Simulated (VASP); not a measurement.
# Mn3GeO4 (P-43m) in VASP: relaxation of cell and atoms with PBE

Aim: the relaxation of cell and atoms of Mn3GeO4 with PBE.

Program: VASP 6.6.1. These are calculated values, not measurements. Logs are shortened: lines on timing, memory, paths and dates and some standing lists are left out, and cuts for length are marked.

### Step 1. The cell of the first run

The structure is cubic, space group P-43m (No. 215). Conventional cell: a = 4.642 Å, b = 4.642 Å, c = 4.642 Å, α = 90.00°, β = 90.00°, γ = 90.00°. Within 2.6 Å of Mn (site symmetry -42m) lie 4 O at 1.97 Å and 2 Ge at 2.32 Å. Within 2.5 Å of Ge (site symmetry -43m) lie 4 O at 1.89 Å and 6 Mn at 2.32 Å. O (site symmetry 3m) has 1 Ge at 1.89 Å and 3 Mn at 1.97 Å within 2.5 Å.

### Step 2. Relaxation of cell and atoms, PBE, collinear spin, ferromagnetic start

INCAR reads:

```
  PREC = Accurate
  ENCUT = 600
  EDIFF = 1E-7
  ISMEAR = 0
  SIGMA = 0.1
  LREAL = False
  LASPH = True
  NELM = 200
  ALGO = Normal
  ISIF = 3
  LWAVE = False
  LCHARG = False
  ISPIN = 2
  MAGMOM = 3.8 3.8 3.8 0 0.28 0.28 0.28 0.28
  LORBIT = 11
  LMAXMIX = 4
  GGA = PE
  IBRION = 2
  NSW = 90
  EDIFFG = -0.04
  GGA_COMPAT = False
  NELMIN = 4
```

KPOINTS reads:

```
regular mesh
0
Gamma
  4 4 4
```

POSCAR reads:

```
Mn3GeO4
1.0
    4.6415112580      0.0000000000      0.0000000000
    0.0000000000      4.6415112580      0.0000000000
    0.0000000000      0.0000000000      4.6415112580
Mn Ge O
3 1 4
Direct
    0.5000000000      0.0000000000      0.0000000000
    0.0000000000      0.5000000000      0.0000000000
    0.0000000000      0.0000000000      0.5000000000
    0.0000000000      0.0000000000      0.0000000000
    0.2350000000      0.2350000000      0.2350000000
    0.2350000000      0.7650000000      0.7650000000
    0.7650000000      0.7650000000      0.2350000000
    0.7650000000      0.2350000000      0.7650000000
```

Potentials or basis: VASP PAW PBE potentials, release 64 (Mn_pv, Ge_d, O).

Launch:

```
$ cat potpaw_PBE.64/Mn_pv/POTCAR potpaw_PBE.64/Ge_d/POTCAR potpaw_PBE.64/O/POTCAR > POTCAR
$ mpirun -np 1 vasp_std > vasp.out
```

OUTCAR:

```text
PREC = Accurate
   ENCUT = 600
   EDIFF = 1E-7
   ISMEAR = 0
   LREAL = False
   LASPH = True
   NELM = 200
   ISIF = 3
   ISPIN = 2
   LORBIT = 11
   GGA = PE
   IBRION = 2
   NSW = 90
   EDIFFG = -0.04
   NELMIN = 4

 ion  position               nearest neighbor table
   1  0.500  0.000  0.000-   5 1.97   6 1.97   7 1.97   8 1.97   4 2.32   4 2.32
   2  0.000  0.500  0.000-   5 1.97   6 1.97   7 1.97   8 1.97   4 2.32   4 2.32
   3  0.000  0.000  0.500-   5 1.97   6 1.97   7 1.97   8 1.97   4 2.32   4 2.32
   4  0.000  0.000  0.000-   5 1.89   6 1.89   7 1.89   8 1.89   2 2.32   3 2.32   1 2.32   3 2.32
                             2 2.32   1 2.32
   5  0.235  0.235  0.235-   4 1.89   2 1.97   1 1.97   3 1.97
   6  0.235  0.765  0.765-   4 1.89   2 1.97   1 1.97   3 1.97
   7  0.765  0.765  0.235-   4 1.89   2 1.97   1 1.97   3 1.97
   8  0.765  0.235  0.765-   4 1.89   2 1.97   1 1.97   3 1.97

  LATTYP: Found a simple cubic cell.
 ALAT       =     4.6415112580

  Lattice vectors:

 A1 = (   4.6415112580,   0.0000000000,   0.0000000000)
 A2 = (   0.0000000000,   4.6415112580,   0.0000000000)
 A3 = (   0.0000000000,   0.0000000000,   4.6415112580)

Analysis of symmetry for initial positions (statically):
=====================================================================
 Subroutine PRICEL returns:
 Original cell was already a primitive cell.

 Routine SETGRP: Setting up the symmetry group for a
 simple cubic supercell.

 Subroutine GETGRP returns: Found 24 space group operations
 (whereof 24 operations were pure point group operations)
 out of a pool of 48 trial point group operations.

The static configuration has the point symmetry T_d .

Analysis of symmetry for dynamics (positions and initial velocities):
=====================================================================
 Subroutine PRICEL returns:
 Original cell was already a primitive cell.

 Routine SETGRP: Setting up the symmetry group for a
 simple cubic supercell.

 Subroutine GETGRP returns: Found 24 space group operations
 (whereof 24 operations were pure point group operations)
 out of a pool of 48 trial point group operations.

The dynamic configuration has the point symmetry T_d .

Analysis of structural, dynamic, and magnetic symmetry:
=====================================================================
 Subroutine PRICEL returns:
 Original cell was already a primitive cell.

 Routine SETGRP: Setting up the symmetry group for a
 simple cubic supercell.

 Subroutine GETGRP returns: Found 24 space group operations
 (whereof 24 operations were pure point group operations)
 out of a pool of 48 trial point group operations.

The overall configuration has the point symmetry T_d .

 Subroutine INISYM returns: Found 24 space group operations
 (whereof 24 operations are pure point group operations),
 and found     1 'primitive' translations

----------------------------------------------------------------------------------------

                                     Primitive cell

  volume of cell :      99.9950

  direct lattice vectors                    reciprocal lattice vectors
     4.641511258  0.000000000  0.000000000     0.215447070  0.000000000  0.000000000
     0.000000000  4.641511258  0.000000000     0.000000000  0.215447070  0.000000000
     0.000000000  0.000000000  4.641511258     0.000000000  0.000000000  0.215447070

  length of vectors
     4.641511258  4.641511258  4.641511258     0.215447070  0.215447070  0.215447070

  position of ions in fractional coordinates (direct lattice)
     0.500000000  0.000000000  0.000000000
     0.000000000  0.500000000  0.000000000
     0.000000000  0.000000000  0.500000000
     0.000000000  0.000000000  0.000000000
     0.235000000  0.235000000  0.235000000
     0.235000000  0.765000000  0.765000000
     0.765000000  0.765000000  0.235000000
     0.765000000  0.235000000  0.765000000

  ion indices of the primitive-cell ions
   primitive index   ion index
                 1           1
                 2           2
                 3           3
                 4           4
                 5           5
                 6           6
                 7           7
                 8           8

----------------------------------------------------------------------------------------

 KPOINTS: regular mesh

Automatic generation of k-mesh.
 Grid dimensions read from file:
 generate k-points for:    4    4    4

 Generating k-lattice:

  Cartesian coordinates                     Fractional coordinates (reciprocal lattice)
[... 22 lines left out ...]
  0.500000  0.500000  0.000000      3.000000
  0.250000  0.250000  0.250000      8.000000
  0.500000  0.250000  0.250000     12.000000
  0.500000  0.500000  0.250000      6.000000
  0.500000  0.500000  0.500000      1.000000
   k-points           NKPTS =     10   k-points in BZ     NKDIM =     10   number of bands    NBANDS=     52
   number of dos      NEDOS =    301   number of ions     NIONS =      8
   total plane-waves  NPLWV =  64000
   dimension x,y,z NGX =    40 NGY =   40 NGZ =   40
   dimension x,y,z NGXF=    80 NGYF=   80 NGZF=   80
   ions per type =               3   1   4
   NGX,Y,Z   is equivalent  to a cutoff of  14.33, 14.33, 14.33 a.u.
   NGXF,Y,Z  is equivalent  to a cutoff of  28.65, 28.65, 28.65 a.u.
 SYSTEM =  unknown system
   PREC   = accura    normal or accurate (medium, high low for compatibility)
   ISTART =      0    job   : 0-new  1-cont  2-samecut
   ICHARG =      2    charge: 1-file 2-atom 10-const
   ISPIN  =      2    spin polarized calculation?
   LNONCOLLINEAR =      F non collinear calculations
   LSORBIT =      F    spin-orbit coupling
   LASPH  =      T    aspherical Exc in radial PAW
   ENCUT  =  600.0 eV  44.10 Ry    6.64 a.u.   9.27  9.27  9.27*2*pi/ulx,y,z
   NELM   =    200;   NELMIN=  4; NELMDL= -5     # of ELM steps
   EDIFF  = 0.1E-06   stopping-criterion for ELM
   LREAL  =      F    real-space projection
   EDIFFG = -.4E-01   stopping-criterion for IOM
   NSW    =     90    number of steps for IOM
   IBRION =      2    ionic relax: 0-MD 1-quasi-New 2-CG
   NFREE  =      1    steps in history (QN), initial steepest desc. (CG)
   ISIF   =      3    stress and relaxation
   ISYM   =      2    0-nonsym 1-usesym 2-fastsym
   POTIM  = 0.5000    time-step for ionic-motion
   TEBEG  =    0.0;   TEEND  =   0.0 temperature during run
   PSTRESS=    0.0 pullay stress
   NELECT =      77.0000    total number of electrons
   NUPDOWN=      -1.0000    fix difference up-down
   EMIN   =  10.00;   EMAX   =-10.00  energy-range for DOS
   EFERMI =   0.00;   METHOD = LEGACY
   ISMEAR =     0;   SIGMA  =   0.10  broadening in eV -4-tet -1-fermi 0-gaus
   EFERMI_NEDOS =   21; number of points for ismear=-14 and -15
   IALGO  =     38    algorithm
   IMIX   =      4    mixing-type and parameters
     AMIX     =   0.40;   BMIX     =  1.00
     AMIX_MAG =   1.60;   BMIX_MAG =  1.00
  volume/ion in A,a.u.               =      12.50        84.35
  Fermi-wavevector in a.u.,A,eV,Ry     =   1.500533  2.835597 30.634884  2.251600
  Thomas-Fermi vector in A             =   2.612021
   LORBIT       =     11    0 simple, 1 ext, 2 COOP (PROOUT), +10 PAW based schemes
   GGA     = PE    functional components
   LHFCALC =     F    Hartree Fock is set to
   AEXX    =    0.0000 exact exchange contribution
   IVDW    =     0    specifies the selected vdW correction
   LEPSILON=     F    determine dielectric tensor
   LRPA    =     F    only Hartree local field effects (RPA)
 conjugate gradient relaxation of ions
 spin polarized calculation
 Gauss-broadening in eV      SIGMA  =   0.10
  energy-cutoff  :      600.00
  volume of cell :       99.99
 maximum number of plane-waves:      3362
 NGX is ok and might be reduce to    40

--------------------------------------- Ionic step        1  -------------------------------------------

 number of electron      77.0000023 magnetization       9.4081186

 number of electron      77.0000023 magnetization      13.6357372

 Free energy of the ion-electron system (eV)
  ---------------------------------------------------
  ext. energy  EPLUGINS =         0.00000000
  ---------------------------------------------------
  free energy    TOTEN  =       -52.28966171 eV

  energy without entropy =      -52.24794945  energy(sigma->0) =      -52.26880558

 E-fermi :   6.1436     XC(G=0): -10.6926

 val. band max:        6.1224182467   @ k =   0.5000   0.2500   0.2500
 cond. band min:       6.1638653927   @ k =   0.2500   0.2500   0.0000
 fundamental gap:      0.0414471460
 Fermi energy:         6.1436131750

 spin component 1

 k-point     1 :       0.0000    0.0000    0.0000
  band No.  band energies     occupation
      1     -44.2003      1.00000
      2     -44.2003      1.00000
      3     -44.2003      1.00000
      4     -43.9321      1.00000
      5     -43.9321      1.00000
      6     -43.9321      1.00000
[... 1052 lines left out ...]
     49      11.1211      0.00000
     50      12.8484      0.00000
 [bands above 50 left out]

------------------------ aborting loop because EDIFF is reached ----------------------------------------

  FORCE on cell =-STRESS in cart. coord.  units (eV):
  Direction    XX          YY          ZZ          XY          YZ          ZX
  --------------------------------------------------------------------------------------
  -------------------------------------------------------------------------------------
  Total       25.5691441     25.5691441     25.5691441      0.0000000     -0.0000000      0.0000000
  in kB      409.6835715    409.6835715    409.6835715      0.0000000     -0.0000000      0.0000000
  external PRESSURE =     409.6835715 kB  Pullay stress =       0.0000000 kB
[... 113 lines left out ...]
  FREE ENERGIE OF THE ION-ELECTRON SYSTEM (eV)
  ---------------------------------------------------
  free  energy   TOTEN  =       -55.8658198726 eV

  energy  without entropy=      -55.8505944567  energy(sigma->0) =      -55.85820716

[... ionic steps 4 to 13 ...]

--------------------------------------- Ionic step       14  -------------------------------------------

 number of electron      77.0000034 magnetization     -14.3624819

------------------------ aborting loop because EDIFF is reached ----------------------------------------
[... 79 lines left out ...]
--------------------------------------- Ionic step       16  -------------------------------------------

 number of electron      77.0000051 magnetization     -14.3330614

 Free energy of the ion-electron system (eV)
  ---------------------------------------------------
  ext. energy  EPLUGINS =         0.00000000
  ---------------------------------------------------
  free energy    TOTEN  =       -56.57985007 eV

  energy without entropy =      -56.53625524  energy(sigma->0) =      -56.55805265

 E-fermi :   3.3210     XC(G=0):  -8.2517

 val. band max:        3.3153462339   @ k =   0.2500   0.2500   0.0000
 cond. band min:       3.3360346550   @ k =   0.0000   0.0000   0.0000
 fundamental gap:      0.0206884211
 Fermi energy:         3.3209815108

 spin component 1

 k-point     1 :       0.0000    0.0000    0.0000
  band No.  band energies     occupation
      1     -43.3348      1.00000
      2     -43.3348      1.00000
      3     -43.3348      1.00000
      4     -43.3240      1.00000
      5     -43.3240      1.00000
      6     -43.3240      1.00000
[... 1052 lines left out ...]
     49       5.0571      0.00000
     50       6.2672      0.00000
 [bands above 50 left out]

------------------------ aborting loop because EDIFF is reached ----------------------------------------

  FORCE on cell =-STRESS in cart. coord.  units (eV):
  Direction    XX          YY          ZZ          XY          YZ          ZX
  --------------------------------------------------------------------------------------
  -------------------------------------------------------------------------------------
  Total       -0.1702501     -0.1702501     -0.1702501     -0.0000000     -0.0000000      0.0000000
  in kB       -1.6993084     -1.6993084     -1.6993084     -0.0000000     -0.0000000      0.0000000
  external PRESSURE =      -1.6993084 kB  Pullay stress =       0.0000000 kB
[... 23 lines left out ...]
  FREE ENERGIE OF THE ION-ELECTRON SYSTEM (eV)
  ---------------------------------------------------
  free  energy   TOTEN  =       -56.5798500737 eV

  energy  without entropy=      -56.5362552357  energy(sigma->0) =      -56.55805265

 reached required accuracy - stopping structural energy minimisation

 total charge

# of ion       s       p       d       tot
------------------------------------------
    1        0.219   6.128   4.975  11.322
    2        0.219   6.128   4.975  11.322
    3        0.219   6.128   4.975  11.322
    4        1.038   1.287  10.438  12.763
    5        1.603   3.389   0.000   4.991
    6        1.603   3.389   0.000   4.991
    7        1.603   3.389   0.000   4.991
    8        1.603   3.389   0.000   4.991
--------------------------------------------------
tot          8.108  33.224  25.362  66.694

 magnetization (x)

# of ion       s       p       d       tot
------------------------------------------
    1       -0.045  -0.031  -4.242  -4.317
    2       -0.045  -0.031  -4.242  -4.317
    3       -0.045  -0.031  -4.242  -4.317
    4        0.008   0.024  -0.014   0.017
    5       -0.012  -0.092   0.000  -0.103
    6       -0.012  -0.092   0.000  -0.103
    7       -0.012  -0.092   0.000  -0.103
    8       -0.012  -0.092   0.000  -0.103
--------------------------------------------------
tot         -0.173  -0.435 -12.740 -13.347
```

It took 40 min on 1 thread of Intel Xeon 8259CL, shared host; peak memory 0.35 GiB.

What came out:

```
Free energy                                           : -56.5799 eV
Relaxed volume                                        : 20.06 Å³/atom
Relaxed cell                                          : a = 5.435 Å, b = 5.435 Å, c = 5.435 Å, α = 90.00°, β = 90.00°, γ = 90.00°
Space group after relaxing (to 0.1 Å)                 : P-43m (No. 215)
Energy gained by relaxing                             : 536.3 meV/atom
Ionic steps                                           : 16
Pressure after relaxing                               : -0.2 GPa
Largest force after relaxing                          : 0.032 eV/Å
Net moment                                            : -14.33 μB per cell
Site moments                                          : Mn -4.32; Ge +0.02; O -0.10 μB
Valence electrons inside the program's atomic spheres : Mn 11.32; Ge 12.76; O 4.99
```

Forces in eV/Å, atoms in the order of the input:
```
Mn   0.000  0.000  0.000
Mn   0.000  0.000  0.000
Mn   0.000  0.000  0.000
Ge   0.000  0.000  0.000
O    0.019  0.019  0.019
O    0.019 -0.019 -0.019
O   -0.019 -0.019  0.019
O   -0.019  0.019 -0.019
```

The path:
| step | energy change (eV) | largest force (eV/Å) | pressure (GPa) | volume (Å³) |
| --- | --- | --- | --- | --- |
| 1 | 0.0000 | 2.5211 | 40.97 | 99.99 |
| 2 | -2.3824 | 2.2341 | -11.34 | 153.75 |
| 3 | -3.5762 | 0.8155 | 0.62 | 130.36 |
| 4 | -3.5772 | 0.7629 | 1.09 | 129.70 |
| 5 | -3.6844 | 0.6340 | 0.97 | 131.98 |
| 6 | -3.9060 | 0.3710 | 0.30 | 139.01 |
| 7 | -4.1391 | 0.4984 | -1.49 | 153.80 |
| 8 | -1.9858 | 6.1972 | 5.27 | 186.47 |
| 9 | -4.2115 | 0.4398 | -0.99 | 155.47 |
| 10 | -4.0721 | 1.1922 | 0.17 | 170.50 |
| 11 | -4.2636 | 0.3533 | -1.06 | 158.57 |
| 12 | -4.2688 | 0.1587 | -0.79 | 164.37 |
| 13 | -4.2834 | 0.1857 | -1.03 | 161.13 |
| 14 | -4.2844 | 0.1262 | -1.00 | 161.81 |
| 15 | -4.1298 | 1.1398 | 5.08 | 154.11 |
| 16 | -4.2902 | 0.0322 | -0.17 | 160.52 |

Final structure:
```yaml
crystal:
  lattice:
    - [5.43470, 0.00000, 0.00000]
    - [0.00000, 5.43470, 0.00000]
    - [0.00000, 0.00000, 5.43470]
  atoms:
    - { symbol: Mn, position: [0.50000, 0.00000, 0.00000] }
    - { symbol: Mn, position: [0.00000, 0.50000, 0.00000] }
    - { symbol: Mn, position: [0.00000, 0.00000, 0.50000] }
    - { symbol: Ge, position: [0.00000, 0.00000, 0.00000] }
    - { symbol: O, position: [0.19313, 0.19313, 0.19313] }
    - { symbol: O, position: [0.19313, 0.80687, 0.80687] }
    - { symbol: O, position: [0.80687, 0.80687, 0.19313] }
    - { symbol: O, position: [0.80687, 0.19313, 0.80687] }
```

Levels at points of the mesh, in eV from the Fermi level:
Spin up:
```csv
k point,band 28,band 29,band 30,band 31,band 32,band 33,band 34,band 35
"(0.00, 0.00, 0.00)",-5.33,-5.33,-5.33,-1.56,0.02,0.02,0.07,0.07
"(0.50, 0.00, 0.00)",-5.39,-5.26,-5.26,-0.42,0.06,0.06,0.34,0.36
"(0.50, 0.50, 0.00)",-5.47,-5.44,-5.18,-0.13,0.14,0.28,0.28,0.50
"(0.50, 0.50, 0.50)",-5.41,-5.41,-5.41,0.11,0.11,0.11,0.34,0.55
```
Spin down:
```csv
k point,band 42,band 43,band 44,band 45,band 46,band 47,band 48,band 49,band 50,band 51
"(0.00, 0.00, 0.00)",-2.80,-2.26,-2.26,-2.26,-1.98,2.15,2.15,2.15,3.13,4.02
"(0.50, 0.00, 0.00)",-2.68,-2.62,-2.27,-2.27,-0.70,0.50,3.13,3.26,3.26,4.27
"(0.50, 0.50, 0.00)",-2.98,-2.33,-2.33,-1.86,0.49,1.47,1.47,2.02,3.22,4.14
"(0.50, 0.50, 0.50)",-3.13,-1.79,-1.79,-1.79,1.34,1.74,1.74,1.74,2.95,2.95
```

Caveat: the volume moved by over 15 % at a fixed basis, so the end points are rough; semilocal functionals often make such compounds metallic where correlation or magnetic order opens a gap, which also shifts bond lengths; the run started ferromagnetic, and an antiferromagnetic order may lie lower in energy. With open d or f shells a metallic result of PBE can be an artefact of self-interaction; +U or a hybrid may open a gap.
